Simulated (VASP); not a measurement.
Set up this calculation in VASP 6.6.1, as the native input.

```yaml
Task: single point
Functional: PBE
Potentials_or_basis: VASP PAW PBE potentials, release 64 (Cs_sv, Re)
Cutoff: 520 eV
k_mesh: 4 × 4 × 4
Occupations: gaussian, width 0.1 eV
Spin: no spin polarisation
Dipole_correction: no
Further_INCAR_settings: ALGO = Normal; EDIFF = 1e-07; NBANDS = 23
```

The structure of CsRe3 lies in POSCAR:

```
CsRe3
1.0
    4.4056835171      0.0000000000      0.0000000000
    0.0000000000      4.4056835171      0.0000000000
    0.0000000000      0.0000000000      4.3603992397
Cs Re
1 3
Direct
    0.0000000000      0.0000000000      0.0000000000
    0.0000000000      0.5000000000      0.5000000000
    0.5000000000      0.0000000000      0.5000000000
    0.5000000000      0.5000000000      0.0000000000
```

One way to write it, as run:

INCAR

```
PREC = Accurate ; ENCUT = 520
EDIFF = 1E-7 ; ISMEAR = 0
SIGMA = 0.1 ; LREAL = F
LASPH = T ; NELM = 100
ALGO = Normal ; ISIF = 2
LWAVE = F ; LCHARG = F
GGA = PE ; NBANDS = 23
```

KPOINTS

```
regular mesh
0
Gamma
  4 4 4
```

Potentials or basis: VASP PAW PBE potentials, release 64 (Cs_sv, Re).

Launch:

```console
$ cat potpaw_PBE.64/Cs_sv/POTCAR potpaw_PBE.64/Re/POTCAR > POTCAR
$ mpirun -np 1 vasp_std > vasp.out
```

It gave:

```json
{
  "Pressure": "-17.2 GPa",
  "Band gap on the k mesh": "zero (bands 15 and 16 overlap by 1.25 eV)"
}
```

Caveat: the k points lie up to 0.36 Å⁻¹ apart, too coarse for converged energies and pressures of a metal; spin-orbit coupling is left out, which moves the levels of the heavy elements.

It used 76 s of CPU time on 1 thread of Intel Xeon 8259CL, on a shared host.
